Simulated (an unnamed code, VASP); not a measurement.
**One calculation of IrRh2, two programs**

```xyz
6
Lattice="2.7039 0.0000 0.0000 -1.3519 2.3416 0.0000 0.0000 0.0000 13.0936" Properties=species:S:1:pos:R:3 pbc="T T T"
Ir    0.0000    1.5611    3.2734
Ir    1.3519    0.7805    9.8202
Rh    0.0000    1.5611   11.9967
Rh    0.0000    1.5611    7.6438
Rh    1.3519    0.7805    1.0970
Rh    1.3519    0.7805    5.4498
```

Alike in both runs: task single point; functional PBE; k mesh 18 × 18 × 4; occupations gaussian, width 0.1 eV; no spin polarisation.

|  | VASP | unnamed code |
| --- | --- | --- |
| version | VASP 6.6.1 | unnamed code |
| potentials or method | VASP PAW PBE potentials, release 64 (Ir, Rh_pv) | scalar-relativistic, plane waves, PAW |
| plane-wave cutoff (eV) | 500 | 420 |
| valence electrons in the cell | 78 | 102 |

The unnamed code gave:

- gap on the k mesh at the Fermi level (eV): none
- pressure (GPa): 9.3
- rms of the force components (eV/Å): 0.000

**Question.** What did VASP give for the same quantities?

**Answer.** gap on the k mesh at the Fermi level (eV): none; pressure (GPa): 9.6; rms of the force components (eV/Å): 0.012.

Atom by atom the forces differ by 0.012 eV/Å (rms over components). A gap of «none» marks a metal or a gap that the smearing closes. VASP's potentials hold 78 valence electrons a cell and the unnamed code's 102, so a difference there can come from the potentials and not from the codes.

Spin-orbit coupling is off throughout.

Cost of the runs:

|  | VASP | unnamed code |
| --- | --- | --- |
| wall time | not given | 4.8 s |
| run on | 1 core | 4 threads |
| processor | virtual AMD Turin | Arm Neoverse V2 |
| launch command | `mpirun -np 1 vasp_std > vasp.out` | `dft run input.yaml --threads 4 --pin off --max-ram 8192MiB --backend cpu --events-out ev --progress --plain --runs-dir out` |

Each time is that of a single run on a shared host, so it is rough. A run may also have computed things that aren't shown. The unnamed code was a development build.
